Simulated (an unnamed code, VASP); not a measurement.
**One calculation of NiO, two programs**

The input INCAR:

```
SYSTEM = NiO
PREC     = Accurate       ! precision mode
ENCUT    = 700            ! plane-wave cutoff, eV
EDIFF    = 1E-7           ! SCF threshold, eV
ISMEAR   = 0              ! smearing method
SIGMA    = 0.1            ! smearing width, eV
LREAL    = .FALSE.        ! projectors in reciprocal space
LASPH    = .TRUE.         ! aspherical terms in the spheres
NELM     = 200            ! most SCF steps
ALGO     = Normal         ! electronic algorithm
ISIF     = 3              ! what is computed and relaxed
LWAVE    = .FALSE.        ! write WAVECAR
LCHARG   = .FALSE.        ! write CHGCAR
ISPIN    = 2              ! spin polarisation
MAGMOM   = 1.89 0.22      ! initial moments
LORBIT   = 11             ! projections on sites
LMAXMIX  = 4              ! l up to which the mixer works
LDAU     = .TRUE.         ! DFT+U
LDAUTYPE = 2            
LDAUL    = 2 -1           ! shell
LDAUU    = 6.2 0          ! U, eV
LDAUJ    = 0 0          
LDAUPRINT= 1            
GGA      = PE             ! functional
IBRION   = 2              ! ionic algorithm
NSW      = 100            ! ionic steps
EDIFFG   = -0.05          ! ionic threshold
GGA_COMPAT= .FALSE.      
NELMIN   = 4
```

KPOINTS

```
Automatic mesh
0
G
  8 8 8
  0 0 0
```

The input POSCAR:

```
NiO
1.0
    0.0000000000      2.0913100000      2.0913100000
    2.0913100000      0.0000000000      2.0913100000
    2.0913100000      2.0913100000      0.0000000000
Ni O
1 1
Direct
    0.0000000000      0.0000000000      0.0000000000
    0.5000000000      0.5000000000      0.5000000000
```

Input for the unnamed code:

```yaml
crystal:
  lattice:
    - [0.0, 2.09131, 2.09131]
    - [2.09131, 0.0, 2.09131]
    - [2.09131, 2.09131, 0.0]
  atoms:
    - { symbol: Ni, position: [0.0, 0.0, 0.0], spin: 1.89 }
    - { symbol: O, position: [0.5, 0.5, 0.5], spin: 0.22 }
basis:
  ecutwfc: 420
kpoints:
  mp_grid: { grid: [8, 8, 8] }
hamiltonian:
  xc: pbe
  hubbard: { sites: [{ species: Ni, l: d, u_eff: 6.2 }] }
scf:
  occupations: { method: gaussian, width: 0.1 }
output:
  forces: true
  stress: true
  eigenvalues: true
  populations: true
magnetization:
  spin_polarized: true
relax:
  adjacent_minimum: "off"
  f_tol: 0.05
  max_steps: 80
  cell: { stress_tol: 0.5 }
```

Alike in both runs: task relaxation of cell and atoms; functional PBE; k mesh 8 × 8 × 8; occupations gaussian, width 0.1 eV; collinear spin; Hubbard terms Ni d U = 6.2 eV.

|  | VASP | unnamed code |
| --- | --- | --- |
| version | VASP 6.6.1 | unnamed code |
| potentials or method | VASP PAW PBE potentials, release 64 (Ni_sv_GW, O) | scalar-relativistic, plane waves, PAW |
| plane-wave cutoff (eV) | 700 | 420 |
| valence electrons in the cell | 24 | 24 |

|  | VASP | unnamed code | unnamed code less VASP |
| --- | --- | --- | --- |
| gap on the k mesh at the Fermi level, each at its own relaxed structure (eV) | 2.08 | 1.94 | -0.136 |
| net moment per atom (μB) | 1.00 | 1.00 | 0.000 |
| size of the moment on the site where the two differ most (μB) | 1.80 | 1.74 | -0.059 |
| relaxed volume (Å³/atom) | 9.58 | 9.71 | +0.136 |
| relaxed length of the cell vector where the two differ most in proportion (Å) | 3.003 | 3.017 | +0.0142 |

Site moments also hang on the region over which each program counts them. The programs project onto different local orbitals, so the same U acts differently, and such runs can settle in different states.

Run times:

- unnamed code: 10 s of wall time on 1 thread of an AMD EPYC 7R43 (Zen 3), started by `dft run input.yaml --threads 1 --pin off --max-ram 2560MiB --backend cpu --events-out ev --progress --plain --runs-dir out`.

Each run was timed once on a host shared with other jobs, which can slow it. The unnamed code's time covers its whole relaxation, of 6 steps. The unnamed code was a development build. These times show the scale of the cost.
